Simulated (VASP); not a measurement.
Here is a VASP 6.6.1 calculation.

The input INCAR:

```
ALGO = Normal
EDIFF = 1E-6
ENCUT = 520
GGA = PE
ISIF = 2
ISMEAR = -1
LASPH = T
LCHARG = F
LREAL = F
LWAVE = F
NBANDS = 9
NELM = 60
PREC = Accurate
SIGMA = 0.08
```

KPOINTS

```
k-points
0
Gamma
  16 16 16
```

The input POSCAR:

```
S
1.0
    2.5458921661      0.0000000000      0.0000000000
    0.0000000000      2.5458921661      0.0000000000
    0.0000000000      0.0000000000      2.5458921661
S
1
Direct
    0.0000000000      0.0000000000      0.0000000000
```

Potentials or basis: VASP PAW PBE potentials, release 64 (S).

The run is started by

```sh
$ cat potpaw_PBE.64/S/POTCAR > POTCAR
$ mpirun -np 1 vasp_std > vasp.out
```

Q: Predict the pressure.

A: 3.5 GPa.

Q: Predict the band gap on the k mesh.

A: Zero (bands 3 and 4 overlap by 7.14 eV).

Caveat: the cell stands under pressure.

The PBE single point behind this needed 22 s (wall time) on one MPI rank of Intel Xeon 8259CL. The host was shared, so the time is rough.
